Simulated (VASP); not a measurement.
Co, 2 atoms in the cell. The structure is hexagonal, space group P6_3/mmc (No. 194). The conventional cell has a = 2.507 Å, b = 2.507 Å, c = 4.070 Å, α = 90.00°, β = 90.00°, γ = 120.00°. Within 3.3 Å of Co (site symmetry -6m2) lie 12 Co at 2.50 to 2.51 Å. 

| Property | Result |
| --- | --- |
| Program | VASP 6.6.1 |
| Task | single point |
| Functional | PBEsol |
| Potentials or basis | VASP PAW PBE potentials, release 64 (Co) |
| Cutoff | 520 eV |
| k mesh | 15 × 15 × 8 |
| Occupations | fermi-dirac, width 0.1 eV |
| Spin | no spin polarisation |
| Dipole correction | no |
| Further INCAR settings | ALGO = Normal; EDIFF = 1e-07; NBANDS = 16 |

Potentials or basis: VASP PAW PBE potentials, release 64 (Co).

Launch:

```sh
$ cat potpaw_PBE.64/Co/POTCAR > POTCAR
$ mpirun -np 1 vasp_std > vasp.out
```

Hardware: 1 thread of Intel(R) Xeon(R) 6975P-C (Granite Rapids), on a shared host.

How long does it take, and how much memory?

Wall time 18 s on 1 thread of Intel(R) Xeon(R) 6975P-C (Granite Rapids), with other jobs on the host, peak memory 0.16 GiB. Counts: scf iterations 13, k points 135.
